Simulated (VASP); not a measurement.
# K8Mg3Zn5F24 (P1) in VASP: single point with HSE06

Aim: the single point of K8Mg3Zn5F24 with HSE06.

Everything below comes from runs of VASP 6.6.1. Logs are shortened: lines on timing, memory, paths and dates and some standing lists are left out, and cuts for length are marked.

### 1 The cell of the first run

The typed cell holds 40 atoms: a = 8.062 Å, b = 8.062 Å, c = 8.062 Å, α = 90.00°, β = 90.00°, γ = 90.00°.

### 2 Single point, HSE06

File POSCAR:

```
K8Mg3Zn5F24
1.0
    8.0615210000      0.0000000000      0.0000000000
    0.0000000000      8.0615210000      0.0000000000
    0.0000000000      0.0000000000      8.0615210000
K Zn Mg F
8 5 3 24
Direct
    0.0002430000      0.0005300000      0.9989820000
    0.0000090000      0.0005000000      0.4987740000
    0.0003550000      0.4996280000      0.9988580000
    0.0001070000      0.4996510000      0.4988160000
    0.5000970000      0.0001790000      0.9990040000
    0.5002000000      0.0002420000      0.4987230000
    0.5000580000      0.4998700000      0.9990680000
    0.5001790000      0.4998660000      0.4988660000
    0.2501620000      0.2501010000      0.2489890000
    0.2503620000      0.2501000000      0.7489520000
    0.2499300000      0.7501430000      0.2489580000
    0.7501330000      0.2501270000      0.2488670000
    0.7502490000      0.2500860000      0.7488460000
    0.2501430000      0.7501620000      0.7489200000
    0.7500230000      0.7499680000      0.2487790000
    0.7501790000      0.7500340000      0.7488210000
    0.2510420000      0.2504800000      0.9988070000
    0.2499650000      0.2494610000      0.4991040000
    0.2499340000      0.7496460000      0.9961050000
    0.2501830000      0.7509310000      0.5016910000
    0.7498850000      0.2502520000      0.9987960000
    0.7507160000      0.2500260000      0.4988880000
    0.7500320000      0.7497300000      0.9986620000
    0.7500840000      0.7500670000      0.4989340000
    0.9999990000      0.2492110000      0.2482310000
    0.0003830000      0.2499630000      0.7494320000
    0.9972740000      0.7505880000      0.2488060000
    0.0000900000      0.7502630000      0.7487960000
    0.5004270000      0.2507130000      0.2495790000
    0.5003370000      0.2503070000      0.7484180000
    0.5027850000      0.7493160000      0.2487510000
    0.5002450000      0.7498560000      0.7489510000
    0.2507240000      0.9996460000      0.2483310000
    0.2504230000      0.9971540000      0.7493980000
    0.2493220000      0.5005810000      0.2495880000
    0.2502860000      0.5030650000      0.7485950000
    0.7493590000      0.9970360000      0.2486090000
    0.7499620000      0.9969920000      0.7487470000
    0.7509520000      0.5029680000      0.2491520000
    0.7505620000      0.5031650000      0.7487860000
```

File INCAR.step1:

```
SYSTEM = K8Mg3Zn5F24
ALGO = Normal
EDIFF = 1E-5
ENCUT = 520
GGA = PE
ISIF = 2
ISMEAR = -1
LASPH = .TRUE.
LCHARG = .FALSE.
LREAL = Auto
LWAVE = .TRUE.
NBANDS = 179
NELM = 60
PREC = Accurate
SIGMA = 0.05
```

File INCAR.step2:

```
SYSTEM = K8Mg3Zn5F24
ALGO = Normal
EDIFF = 1E-7
ENCUT = 520
GGA = PE
HFSCREEN = 0.2079
ISIF = 2
ISMEAR = -1
ISTART = 1
LASPH = .TRUE.
LCHARG = .FALSE.
LHFCALC = .TRUE.
LREAL = Auto
LWAVE = .FALSE.
NBANDS = 179
NELM = 60
PREC = Accurate
PRECFOCK = Fast
SIGMA = 0.05
```

File KPOINTS:

```
k-points
0
G
  1 1 1
  0 0 0
```

Potentials or basis: VASP PAW PBE potentials, release 64 (K_sv, Zn, Mg, F).

The run is started by

```bash
$ cat potpaw_PBE.64/K_sv/POTCAR potpaw_PBE.64/Zn/POTCAR potpaw_PBE.64/Mg/POTCAR potpaw_PBE.64/F/POTCAR > POTCAR
$ cp INCAR.step1 INCAR
$ mpirun -np 1 vasp_gam > vasp.out
$ cp INCAR.step2 INCAR
$ mpirun -np 1 vasp_gam > vasp.out
```

OUTCAR:

```text
SYSTEM = K8Mg3Zn5F24
   EDIFF = 1E-7
   ENCUT = 520
   GGA = PE
   HFSCREEN = 0.2079
   ISIF = 2
   ISMEAR = -1
   ISTART = 1
   LASPH = .TRUE.
   LHFCALC = .TRUE.
   LREAL = Auto
   NELM = 60
   PREC = Accurate
   PRECFOCK = Fast

 ion  position               nearest neighbor table
   1  0.000  0.001  0.999-  25 2.84  26 2.84  27 2.85  34 2.85  33 2.85  21 2.85  28 2.85  37 2.85
                            38 2.85  19 2.85  17 2.85  23 2.86  14 3.49  15 3.49  16 3.49
   2  0.000  0.001  0.499-  22 2.84  18 2.84  25 2.85  20 2.85  27 2.85  38 2.85  26 2.85  28 2.85
                            24 2.85  37 2.85  34 2.86  33 2.86  16 3.49  15 3.49  14 3.49
   3  0.000  0.500  0.999-  26 2.84  19 2.85  35 2.85  39 2.85  25 2.85  17 2.85  21 2.85  40 2.85
                            36 2.85  23 2.85  28 2.85  27 2.86  14 3.49  15 3.49  16 3.49
   4  0.000  0.500  0.499-  35 2.84  39 2.84  22 2.84  40 2.85  36 2.85  18 2.85  26 2.85  24 2.85
                            28 2.85  27 2.86  25 2.86  20 2.86  16 3.49  15 3.49  14 3.49
   5  0.500  0.000  0.999-  33 2.84  37 2.84  34 2.85  17 2.85  21 2.85  38 2.85  32 2.85  23 2.85
                            31 2.85  19 2.85  30 2.85  29 2.86  15 3.49  14 3.49  16 3.49
   6  0.500  0.000  0.499-  37 2.85  20 2.85  18 2.85  29 2.85  30 2.85  38 2.85  33 2.85  24 2.85
                            22 2.85  34 2.85  32 2.85  31 2.86  15 3.49  16 3.49  14 3.49
   7  0.500  0.500  0.999-  17 2.84  31 2.85  21 2.85  29 2.85  23 2.85  19 2.85  32 2.85  30 2.85
                            36 2.85  40 2.85  39 2.86  35 2.86  15 3.49  14 3.49  16 3.49
   8  0.500  0.500  0.499-  29 2.84  30 2.85  31 2.85  36 2.85  32 2.85  24 2.85  35 2.85  40 2.85
                            22 2.85  39 2.85  18 2.85  20 2.86  15 3.49  16 3.49  14 3.49
   9  0.250  0.250  0.249-  18 2.02  25 2.02  17 2.02  29 2.02  33 2.02  35 2.02
[... 32 lines left out ...]
  39  0.751  0.503  0.249-  15 1.99  12 2.04   4 2.84   3 2.85   8 2.85   7 2.86
  40  0.751  0.503  0.749-  16 1.99  13 2.04   4 2.85   3 2.85   8 2.85   7 2.85

  LATTYP: Found a simple cubic cell.
 ALAT       =     8.0615210000

  Lattice vectors:

 A1 = (   8.0615210000,   0.0000000000,   0.0000000000)
 A2 = (   0.0000000000,   8.0615210000,   0.0000000000)
 A3 = (   0.0000000000,   0.0000000000,   8.0615210000)

Analysis of symmetry for initial positions (statically):
=====================================================================
 Subroutine PRICEL returns:
 Original cell was already a primitive cell.

 Routine SETGRP: Setting up the symmetry group for a
 simple cubic supercell.

 Subroutine GETGRP returns: Found  1 space group operations
 (whereof  1 operations were pure point group operations)
 out of a pool of 48 trial point group operations.

The static configuration has the point symmetry C_1 .

Analysis of symmetry for dynamics (positions and initial velocities):
=====================================================================
 Subroutine PRICEL returns:
 Original cell was already a primitive cell.

 Routine SETGRP: Setting up the symmetry group for a
 simple cubic supercell.

 Subroutine GETGRP returns: Found  1 space group operations
 (whereof  1 operations were pure point group operations)
 out of a pool of 48 trial point group operations.

The dynamic configuration has the point symmetry C_1 .

 Subroutine INISYM returns: Found  1 space group operations
 (whereof  1 operations are pure point group operations),
 and found     1 'primitive' translations

----------------------------------------------------------------------------------------

                                     Primitive cell

  volume of cell :     523.9031

  direct lattice vectors                    reciprocal lattice vectors
     8.061521000  0.000000000  0.000000000     0.124046070  0.000000000  0.000000000
     0.000000000  8.061521000  0.000000000     0.000000000  0.124046070  0.000000000
     0.000000000  0.000000000  8.061521000     0.000000000  0.000000000  0.124046070

  length of vectors
     8.061521000  8.061521000  8.061521000     0.124046070  0.124046070  0.124046070

  position of ions in fractional coordinates (direct lattice)
     0.000243000  0.000530000  0.998982000
     0.000009000  0.000500000  0.498774000
     0.000355000  0.499628000  0.998858000
     0.000107000  0.499651000  0.498816000
     0.500097000  0.000179000  0.999004000
     0.500200000  0.000242000  0.498723000
[... 32 lines left out ...]
     0.750952000  0.502968000  0.249152000
     0.750562000  0.503165000  0.748786000

  ion indices of the primitive-cell ions
   primitive index   ion index
                 1           1
                 2           2
                 3           3
                 4           4
                 5           5
                 6           6
[... 32 lines left out ...]
                39          39
                40          40

----------------------------------------------------------------------------------------

 KPOINTS: k-points

Automatic generation of k-mesh.
 Grid dimensions read from file:
 generate k-points for:    1    1    1

 Generating k-lattice:

  Cartesian coordinates                     Fractional coordinates (reciprocal lattice)
     0.124046070  0.000000000  0.000000000     1.000000000  0.000000000  0.000000000
     0.000000000  0.124046070  0.000000000     0.000000000  1.000000000  0.000000000
     0.000000000  0.000000000  0.124046070     0.000000000  0.000000000  1.000000000

  Length of vectors
     0.124046070  0.124046070  0.124046070

  Shift w.r.t. Gamma in fractional coordinates (k-lattice)
     0.000000000  0.000000000  0.000000000

 Subroutine IBZKPT returns following result:
 ===========================================

 Found      1 irreducible k-points:

 Following reciprocal coordinates:
            Coordinates               Weight
  0.000000  0.000000  0.000000      1.000000
   k-points           NKPTS =      1   k-points in BZ     NKDIM =      1   number of bands    NBANDS=    179
   number of dos      NEDOS =    301   number of ions     NIONS =     40
   total plane-waves  NPLWV = 216000
   dimension x,y,z NGX =    60 NGY =   60 NGZ =   60
   dimension x,y,z NGXF=   120 NGYF=  120 NGZF=  120
   ions per type =               8   5   3  24
   NGX,Y,Z   is equivalent  to a cutoff of  12.37, 12.37, 12.37 a.u.
   NGXF,Y,Z  is equivalent  to a cutoff of  24.75, 24.75, 24.75 a.u.
 SYSTEM =  K8Mg3Zn5F24
   PREC   = accura    normal or accurate (medium, high low for compatibility)
   ISTART =      1    job   : 0-new  1-cont  2-samecut
   ICHARG =      0    charge: 1-file 2-atom 10-const
   ISPIN  =      1    spin polarized calculation?
   LNONCOLLINEAR =      F non collinear calculations
   LSORBIT =      F    spin-orbit coupling
   LASPH  =      T    aspherical Exc in radial PAW
   ENCUT  =  520.0 eV  38.22 Ry    6.18 a.u.  14.99 14.99 14.99*2*pi/ulx,y,z
   NELM   =     60;   NELMIN=  2; NELMDL=  0     # of ELM steps
   EDIFF  = 0.1E-06   stopping-criterion for ELM
   LREAL  =      T    real-space projection
   EDIFFG = 0.1E-05   stopping-criterion for IOM
   NSW    =      0    number of steps for IOM
   IBRION =     -1    ionic relax: 0-MD 1-quasi-New 2-CG
   NFREE  =      0    steps in history (QN), initial steepest desc. (CG)
   ISIF   =      2    stress and relaxation
   ISYM   =      3    0-nonsym 1-usesym 2-fastsym
   POTIM  = 0.5000    time-step for ionic-motion
   TEBEG  =    0.0;   TEEND  =   0.0 temperature during run
   PSTRESS=    0.0 pullay stress
   NELECT =     306.0000    total number of electrons
   NUPDOWN=      -1.0000    fix difference up-down
   EMIN   =  10.00;   EMAX   =-10.00  energy-range for DOS
   EFERMI =   0.00;   METHOD = LEGACY
   ISMEAR =    -1;   SIGMA  =   0.05  broadening in eV -4-tet -1-fermi 0-gaus
   EFERMI_NEDOS =   21; number of points for ismear=-14 and -15
   IALGO  =     38    algorithm
   IMIX   =      1    mixing-type and parameters
     AMIX     =   0.40;   BMIX     =  1.00
     AMIX_MAG =   1.60;   BMIX_MAG =  1.00
  volume/ion in A,a.u.               =      13.10        88.39
  Fermi-wavevector in a.u.,A,eV,Ry     =   1.368459  2.586012 25.479342  1.872679
  Thomas-Fermi vector in A             =   2.494421
   LORBIT       =      0    0 simple, 1 ext, 2 COOP (PROOUT), +10 PAW based schemes
   GGA     = PE    functional components
   LHFCALC =     T    Hartree Fock is set to
   PRECFOCK=fast      Normal, Fast or Accurate (Low or Medium for compatibility)
   ENCUT4O =  -1.0   cutoff for four orbital integrals eV
   NKREDX  =     1    reduce k-point grid by
   NKREDY  =     1    reduce k-point grid by
   NKREDZ  =     1    reduce k-point grid by
   AEXX    =    0.2500 exact exchange contribution
   HFSCREEN=    0.2079 screening length (either q_TF or 0.3 A-1)
   HFSCREENC=   0.2079 screening length for correlation (either q_TF or 0.3 A-1)
   ENCUTFOCK=  -1.0 apply spherical cutoff to Coloumb kernel
   IVDW    =     0    specifies the selected vdW correction
   LEPSILON=     F    determine dielectric tensor
   LRPA    =     F    only Hartree local field effects (RPA)
 non-spin polarized calculation
  energy-cutoff  :      520.00
  volume of cell :      523.90
 maximum number of plane-waves:      6999
 NGX is ok and might be reduce to    60

 number of electron     305.9999890 magnetization

 Free energy of the ion-electron system (eV)
  ---------------------------------------------------
  ext. energy  EPLUGINS =         0.00000000
  ---------------------------------------------------
  free energy    TOTEN  =      -217.23927798 eV

  energy without entropy =     -217.23927798  energy(sigma->0) =     -217.23927798

 E-fermi :  -1.0825     XC(G=0):  -8.0294

 val. band max:       -2.3255556468   @ k =   0.0000   0.0000   0.0000
 cond. band min:       4.4823228341   @ k =   0.0000   0.0000   0.0000
 fundamental gap:      6.8078784809
 Fermi energy:        -1.0825313157

 k-point     1 :       0.0000    0.0000    0.0000
  band No.  band energies     occupation
      1     -30.7872      2.00000
      2     -30.7617      2.00000
      3     -30.7614      2.00000
      4     -30.7601      2.00000
      5     -30.7434      2.00000
      6     -30.7430      2.00000
[... 157 lines left out ...]
    164       8.7403      0.00000
    165       8.7404      0.00000
 [bands above 165 left out]

------------------------ aborting loop because EDIFF is reached ----------------------------------------

  FORCE on cell =-STRESS in cart. coord.  units (eV):
  Direction    XX          YY          ZZ          XY          YZ          ZX
  --------------------------------------------------------------------------------------
  -------------------------------------------------------------------------------------
  Total        4.7147662      4.7222256      4.6654706     -0.0082083      0.0069894     -0.0048473
  in kB       14.4184899     14.4413019     14.2677362     -0.0251022      0.0213746     -0.0148237
  external PRESSURE =      14.3758427 kB  Pullay stress =       0.0000000 kB

 VOLUME and BASIS-vectors are now :
 -----------------------------------------------------------------------------
  energy-cutoff  :      520.00
  volume of cell :      523.90
      direct lattice vectors                 reciprocal lattice vectors
     8.061521000  0.000000000  0.000000000     0.124046070  0.000000000  0.000000000
     0.000000000  8.061521000  0.000000000     0.000000000  0.124046070  0.000000000
     0.000000000  0.000000000  8.061521000     0.000000000  0.000000000  0.124046070

 POSITION                                       TOTAL-FORCE (eV/Angst)
 -----------------------------------------------------------------------------------
      0.00196      0.00427      8.05331        -0.004087     -0.023035     -0.015009
      0.00007      0.00403      4.02088        -0.001313     -0.022996     -0.001205
      0.00286      4.02776      8.05231        -0.004513      0.023890     -0.013470
      0.00086      4.02795      4.02122        -0.001605      0.023804     -0.000549
      4.03154      0.00144      8.05349         0.006739     -0.018398     -0.018006
      4.03237      0.00195      4.02047         0.004815     -0.019407     -0.001000
[... 32 lines left out ...]
      6.05382      4.05469      2.00854        -0.004661      0.164503     -0.002917
      6.05067      4.05628      6.03635        -0.003369      0.157894     -0.000350
 -----------------------------------------------------------------------------------
    total drift:                                0.011590      0.000724     -0.072229

  FREE ENERGIE OF THE ION-ELECTRON SYSTEM (eV)
  ---------------------------------------------------
  free  energy   TOTEN  =      -217.2392779753 eV

  energy  without entropy=     -217.2392779753  energy(sigma->0) =     -217.23927798
```

Wall time 19 min (1 thread of Intel Xeon 8481C, shared host); peak memory 0.67 GiB.

Results:

- Free energy: -217.2393 eV
- Pressure: 1.4 GPa
- Largest force: 0.165 eV/Å
- Band gap on the k mesh: 6.81 eV

Forces on the atoms (eV/Å):
```
K   -0.004 -0.023 -0.015
K   -0.001 -0.023 -0.001
K   -0.005  0.024 -0.013
K   -0.002  0.024 -0.001
K    0.007 -0.018 -0.018
K    0.005 -0.019 -0.001
K    0.006  0.021 -0.020
K    0.005  0.021 -0.002
Zn   0.005 -0.001  0.001
Zn   0.000 -0.002  0.003
Zn   0.005 -0.002  0.000
Zn   0.002 -0.008  0.000
Zn   0.002  0.000  0.007
Mg   0.001 -0.001 -0.004
Mg   0.006  0.002 -0.001
Mg   0.000  0.001 -0.001
F   -0.002  0.003 -0.001
F   -0.005  0.003  0.012
F    0.002  0.001 -0.144
F   -0.001 -0.005  0.158
F   -0.003 -0.002  0.006
F    0.005 -0.001  0.009
F    0.002  0.004  0.002
F   -0.001  0.002  0.011
F   -0.007  0.001  0.002
F   -0.016  0.001  0.003
F   -0.157  0.001  0.003
F   -0.010  0.000  0.001
F   -0.002 -0.001 -0.002
F    0.003  0.001  0.000
F    0.154  0.001  0.002
F    0.009  0.001  0.001
F    0.002 -0.009  0.000
F   -0.002 -0.161  0.002
F    0.004  0.002 -0.001
F   -0.007  0.160 -0.001
F    0.003 -0.159  0.003
F    0.003 -0.161  0.005
F   -0.005  0.165 -0.003
F   -0.003  0.158  0.000
```

Caveat: the k points lie up to 0.78 Å⁻¹ apart; the PAW data sets were made with another functional, which shifts forces and pressure a little. A k mesh can miss the band edges.
